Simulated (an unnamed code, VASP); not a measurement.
**One calculation of CdS, two programs**

```
CELL_PARAMETERS angstrom
0.00000 2.90982 2.90982
2.90982 0.00000 2.90982
2.90982 2.90982 0.00000
ATOMIC_POSITIONS crystal
Cd 0.00000 0.00000 0.00000
S 0.25000 0.25000 0.25000
```

Change from the starting cell: hydrostatic strain -1.0%.

Alike in both runs: task single point; functional r2SCAN; k mesh 8 × 8 × 8; occupations fermi-dirac, width 0.02 eV; non-collinear spin, spin-orbit coupling.

|  | VASP | unnamed code |
| --- | --- | --- |
| version | VASP 6.6.1 | unnamed code |
| potentials or method | VASP PAW PBE potentials, release 64 (Cd_sv_GW, S) | plane waves, PAW |
| plane-wave cutoff (eV) | 700 | 500 |
| valence electrons in the cell | 26 | 26 |

```csv
,VASP,unnamed code,unnamed code less VASP
pressure (GPa),1.8,1.9,+0.09
```

VASP's potentials were made for PBE, not for r2SCAN. The functional is the same, so the differences come from potentials, cutoffs and numerics.

Run times:

- unnamed code: 2.6 s of wall time on 1 NVIDIA H100 GPU, with 2 threads of an AMD EPYC 7R13 (Zen 3).

Each run was timed once on a host shared with other jobs, which can slow it. A run may also have computed things that aren't shown. The unnamed code was a development build.
